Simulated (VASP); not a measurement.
# Mo (Im-3m) in VASP: single point with LDA

Aim: the single point of Mo with LDA.

All numbers are computed with VASP 6.6.1; they aren't measurements. Logs are shortened: lines on timing, memory, paths and dates and some standing lists are left out, and cuts for length are marked.

### Step 1. The cell of the first run

The structure is cubic, space group Im-3m (No. 229). The conventional cell has a = 3.130 Å, b = 3.130 Å, c = 3.130 Å, α = 90.00°, β = 90.00°, γ = 90.00°. Mo (site symmetry m-3m) has 14 Mo at 2.71 to 3.13 Å within 3.6 Å.

### Step 2. Single point, LDA

Input file INCAR:

```
  PREC = Accurate
  ENCUT = 500
  EDIFF = 1E-6
  ISMEAR = 0
  SIGMA = 0.1
  LREAL = False
  LASPH = True
  NELM = 120
  ALGO = Normal
  ISIF = 2
  LWAVE = False
  LCHARG = True
  LELF = True
  LVHAR = True
  NBANDS = 13
  GGA_COMPAT = False
```

Input file KPOINTS:

```
regular mesh
0
Gamma
  8 8 8
```

Input file POSCAR:

```
Mo
1.0
   -1.5650000000      1.5650000000      1.5650000000
    1.5650000000     -1.5650000000      1.5650000000
    1.5650000000      1.5650000000     -1.5650000000
Mo
1
Direct
    0.0000000000      0.0000000000      0.0000000000
```

Potentials or basis: VASP PAW LDA potentials, release 64 (Mo_sv).

Command:

```sh
$ cat potpaw_LDA.64/Mo_sv/POTCAR > POTCAR
$ mpirun -np 1 vasp_std > vasp.out
```

OUTCAR:

```text
PREC = Accurate
   ENCUT = 500
   EDIFF = 1E-6
   ISMEAR = 0
   LREAL = False
   LASPH = True
   NELM = 120
   ISIF = 2

 ion  position               nearest neighbor table
   1  0.000  0.000  0.000-

  LATTYP: Found a body centered cubic cell.
 ALAT       =     3.1300000000

  Lattice vectors:

 A1 = (  -1.5650000000,   1.5650000000,   1.5650000000)
 A2 = (   1.5650000000,  -1.5650000000,   1.5650000000)
 A3 = (   1.5650000000,   1.5650000000,  -1.5650000000)

Analysis of symmetry for initial positions (statically):
=====================================================================
 Subroutine PRICEL returns:
 Original cell was already a primitive cell.

 Routine SETGRP: Setting up the symmetry group for a
 body centered cubic supercell.

 Subroutine GETGRP returns: Found 48 space group operations
 (whereof 48 operations were pure point group operations)
 out of a pool of 48 trial point group operations.

The static configuration has the point symmetry O_h .

Analysis of symmetry for dynamics (positions and initial velocities):
=====================================================================
 Subroutine PRICEL returns:
 Original cell was already a primitive cell.

 Routine SETGRP: Setting up the symmetry group for a
 body centered cubic supercell.

 Subroutine GETGRP returns: Found 48 space group operations
 (whereof 48 operations were pure point group operations)
 out of a pool of 48 trial point group operations.

The dynamic configuration has the point symmetry O_h .

 Subroutine INISYM returns: Found 48 space group operations
 (whereof 48 operations are pure point group operations),
 and found     1 'primitive' translations

----------------------------------------------------------------------------------------

                                     Primitive cell

  volume of cell :      15.3321

  direct lattice vectors                    reciprocal lattice vectors
    -1.565000000  1.565000000  1.565000000     0.000000000  0.319488818  0.319488818
     1.565000000 -1.565000000  1.565000000     0.319488818  0.000000000  0.319488818
     1.565000000  1.565000000 -1.565000000     0.319488818  0.319488818  0.000000000

  length of vectors
     2.710659514  2.710659514  2.710659514     0.451825419  0.451825419  0.451825419

  position of ions in fractional coordinates (direct lattice)
     0.000000000  0.000000000  0.000000000

  ion indices of the primitive-cell ions
[... 75 lines left out ...]
   LREAL  =      F    real-space projection
   EDIFFG = 0.1E-04   stopping-criterion for IOM
   NSW    =      0    number of steps for IOM
   IBRION =     -1    ionic relax: 0-MD 1-quasi-New 2-CG
   NFREE  =      0    steps in history (QN), initial steepest desc. (CG)
   ISIF   =      2    stress and relaxation
   ISYM   =      2    0-nonsym 1-usesym 2-fastsym
   POTIM  = 0.5000    time-step for ionic-motion
   TEBEG  =    0.0;   TEEND  =   0.0 temperature during run
   PSTRESS=    0.0 pullay stress
   NELECT =      14.0000    total number of electrons
   NUPDOWN=      -1.0000    fix difference up-down
   EMIN   =  10.00;   EMAX   =-10.00  energy-range for DOS
   EFERMI =   0.00;   METHOD = LEGACY
   ISMEAR =     0;   SIGMA  =   0.10  broadening in eV -4-tet -1-fermi 0-gaus
   EFERMI_NEDOS =   21; number of points for ismear=-14 and -15
   IALGO  =     38    algorithm
   IMIX   =      4    mixing-type and parameters
     AMIX     =   0.40;   BMIX     =  1.00
     AMIX_MAG =   1.60;   BMIX_MAG =  1.00
  volume/ion in A,a.u.               =      15.33       103.47
  Fermi-wavevector in a.u.,A,eV,Ry     =   1.588241  3.001341 34.320841  2.522511
  Thomas-Fermi vector in A             =   2.687275
   LORBIT       =      0    0 simple, 1 ext, 2 COOP (PROOUT), +10 PAW based schemes
   GGA     = CA    functional components
   LHFCALC =     F    Hartree Fock is set to
   AEXX    =    0.0000 exact exchange contribution
   IVDW    =     0    specifies the selected vdW correction
   LEPSILON=     F    determine dielectric tensor
   LRPA    =     F    only Hartree local field effects (RPA)
 non-spin polarized calculation
 Gauss-broadening in eV      SIGMA  =   0.10
  energy-cutoff  :      500.00
  volume of cell :       15.33
 maximum number of plane-waves:       402
   NGX =  9   NGY =  9   NGZ =  9

 number of electron      13.9999998 magnetization

 Free energy of the ion-electron system (eV)
  ---------------------------------------------------
  ext. energy  EPLUGINS =         0.00000000
  ---------------------------------------------------
  free energy    TOTEN  =       -12.10537455 eV

  energy without entropy =      -12.10012381  energy(sigma->0) =      -12.10274918

 E-fermi :  12.6664     XC(G=0): -13.7121

 val. band max:       12.6190207121   @ k =  -0.2500   0.2500   0.1250
 cond. band min:      12.8099622560   @ k =  -0.1250   0.1250   0.1250
 fundamental gap:      0.1909415439
 Fermi energy:        12.6663646131

 k-point     1 :       0.0000    0.0000    0.0000
  band No.  band energies     occupation
      1     -48.1586      2.00000
      2     -21.5525      2.00000
      3     -21.5525      2.00000
      4     -21.5525      2.00000
      5       5.4915      2.00000
      6      11.3684      2.00000
      7      11.3684      2.00000
      8      11.3684      2.00000
      9      14.4412      0.00000
     10      14.4412      0.00000
     11      27.6348      0.00000
     12      27.6348      0.00000
     13      27.6348      0.00000
[... 354 lines left out ...]
  band No.  band energies     occupation
      1     -47.8006      2.00000
      2     -22.6748      2.00000
      3     -22.2446      2.00000
      4     -22.1087      2.00000
      5       8.7232      2.00000
      6       9.3271      2.00000
      7      12.1344      2.00000
      8      12.9896      0.00000
      9      15.7586      0.00000
     10      17.9083      0.00000
     11      26.8400      0.00000
     12      28.9009      0.00000
     13      29.9194      0.00000

 [... further k-points ...]
[... 5 lines left out ...]
  --------------------------------------------------------------------------------------
  -------------------------------------------------------------------------------------
  Total       -0.3314300     -0.3314300     -0.3314300      0.0000000      0.0000000     -0.0000000
  in kB      -34.6337407    -34.6337407    -34.6337407      0.0000000      0.0000000     -0.0000000
  external PRESSURE =     -34.6337407 kB  Pullay stress =       0.0000000 kB

 VOLUME and BASIS-vectors are now :
 -----------------------------------------------------------------------------
  energy-cutoff  :      500.00
  volume of cell :       15.33
      direct lattice vectors                 reciprocal lattice vectors
    -1.565000000  1.565000000  1.565000000     0.000000000  0.319488818  0.319488818
     1.565000000 -1.565000000  1.565000000     0.319488818  0.000000000  0.319488818
     1.565000000  1.565000000 -1.565000000     0.319488818  0.319488818  0.000000000

 POSITION                                       TOTAL-FORCE (eV/Angst)
 -----------------------------------------------------------------------------------
      0.00000      0.00000      0.00000         0.000000     -0.000000      0.000000
 -----------------------------------------------------------------------------------
    total drift:                                0.000000     -0.000000      0.000000

  FREE ENERGIE OF THE ION-ELECTRON SYSTEM (eV)
  ---------------------------------------------------
  free  energy   TOTEN  =       -12.1053745511 eV

  energy  without entropy=      -12.1001238102  energy(sigma->0) =      -12.10274918
```

stdout:

```text
POSCAR found type information on POSCAR Mo
 POSCAR found :  1 types and       1 ions
 scaLAPACK will be used
 LDA part: xc-table for (Slater(with rela. corr.)+CA(PZ))
 , standard interpolation
 POSCAR, INCAR and KPOINTS ok, starting setup
 FFT: planning ... GRIDC
 FFT: planning ... GRID_SOFT
 FFT: planning ... GRID
 WAVECAR not read
 entering main loop
```

Run time: 3.1 s. Hardware: 1 thread of Intel Xeon 8481C, shared host; peak memory 0.12 GiB.

What came out:

| Item | Value |
| --- | --- |
| Free energy | -12.1054 eV |
| Pressure | -3.5 GPa |
| Band gap on the k mesh | zero (bands 7 and 8 overlap by 5.53 eV) |

Caveat: the cell stands under tension.

The gap in the log of VASP goes by the Fermi energy; the results here count the filled bands.